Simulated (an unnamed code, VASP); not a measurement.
# One calculation of BAs, two programs

```xyz
2
Lattice="2.1275 0.0000 0.0000 0.0000 3.1741 0.0000 0.0000 0.0000 4.9510" Properties=species:S:1:pos:R:3 pbc="T T T"
B     0.0000    1.5870    0.0000
As    1.0638    1.5870    2.4755
```

Alike in both runs: task relaxation of cell and atoms; functional BLYP; dispersion D4; k mesh 12 × 8 × 6; occupations fermi-dirac, width 0.05 eV; no spin polarisation.

```csv
,VASP,unnamed code
version,VASP 6.6.1,unnamed code
potentials or method,"VASP PAW PBE potentials, release 64 (B, As)",unnamed-code PAW
plane-wave cutoff (eV),600,420
valence electrons in the cell,8,18
```

The unnamed code gave:

```
gap on the k mesh at the Fermi level, each at its own relaxed structure (eV) : none
relaxed volume (Å³/atom)                                                     : 15.57
relaxed cell length with the largest relative difference (Å)                 : 3.563
```

Question: Which values does VASP return?

Answer: gap on the k mesh at the Fermi level, each at its own relaxed structure (eV): none; relaxed volume (Å³/atom): 12.96; relaxed cell length with the largest relative difference (Å): 3.157.

VASP's potentials were made for PBE, not for BLYP. A gap of «none» marks a metal or a gap that the smearing closes. One of these differences is far larger than is usual between the two programs; its cause wasn't traced. VASP's potentials hold 8 valence electrons a cell and the unnamed code's 18, so a difference there can come from the potentials and not from the codes.

Noted on VASP's run: the volume moved by over 15 %. Noted on the unnamed code's run: the plane-wave basis is chosen anew once the cell has moved, so the energies of steps on either side of that aren't comparable.

How long it took:

|  | VASP | unnamed code |
| --- | --- | --- |
| wall time | not given | 75 s |
| run on | 1 core | 2 threads |
| processor | Intel Xeon Platinum 8488C (Sapphire Rapids) | Arm Neoverse V2 |
| launch command | `mpirun -np 1 vasp_std > vasp.out` | `dft run input.yaml --threads 2 --pin off --max-ram 5632MiB --backend cpu --events-out ev --progress --plain --runs-dir out` |

Each run was timed once on a host shared with other jobs, which can slow it. The unnamed code's time covers its whole relaxation, of 40 steps. The unnamed code was a development build. These times show the scale of the cost.
